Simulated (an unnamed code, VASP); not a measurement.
## One calculation of Ga3Sb2As, two programs

```
Ga Sb As
1.0
    -2.14517    2.14517    9.06056
     2.14517   -2.14517    9.06056
     2.14517    2.14517   -9.06056
Ga Sb As
3 2 1
Direct
  0.82614 0.82614 0.00000
  0.50000 0.50000 0.00000
  0.17386 0.17386 0.00000
  0.58684 0.08684 0.50000
  0.91316 0.41316 0.50000
  0.25000 0.75000 0.50000
```

Alike in both runs: functional PBE; k mesh 6 × 6 × 6; occupations gaussian, width 0.1 eV; no spin polarisation.

The unnamed code relaxed the structure, and its values are those at the end. VASP's run is a single point on that final structure, the one shown.

```csv
,VASP,unnamed code
version,VASP 6.6.1,unnamed code
potentials or method,"VASP PAW PBE potentials, release 64 (Ga_d, Sb, As)","scalar-relativistic, plane waves, PAW"
plane-wave cutoff (eV),520,420
valence electrons in the cell,54,84
```

VASP gave:

| Quantity | Value |
| --- | --- |
| gap on the k mesh at the Fermi level (eV) | none |
| pressure (GPa) | 0.2 |
| rms of the force components (eV/Å) | 0.009 |

What did the unnamed code give for the same quantities?

gap on the k mesh at the Fermi level (eV): none; pressure (GPa): 0.1; rms of the force components (eV/Å): 0.010.

A gap of «none» marks a metal or a gap that the smearing closes. VASP's potentials hold 54 valence electrons a cell and the unnamed code's 84, so a difference there can come from the potentials and not from the codes.

Spin-orbit coupling is off throughout.

How long it took:

|  | unnamed code | VASP |
| --- | --- | --- |
| wall time | 226 s | not given |
| run on | 1 thread | 1 core |
| processor | Intel Xeon at 2.5 GHz (Skylake/Cascade Lake) | AMD EPYC 9R45 (Zen 5) |
| launch command | `dft run input.yaml --threads 1 --pin off --max-ram 2560MiB --backend cpu --events-out ev --progress --plain --runs-dir out` | `mpirun -np 1 vasp_std > vasp.out` |

Each run was timed once on a host shared with other jobs, which can slow it. The unnamed code's time covers its whole relaxation, of 5 steps. The unnamed code was a development build.
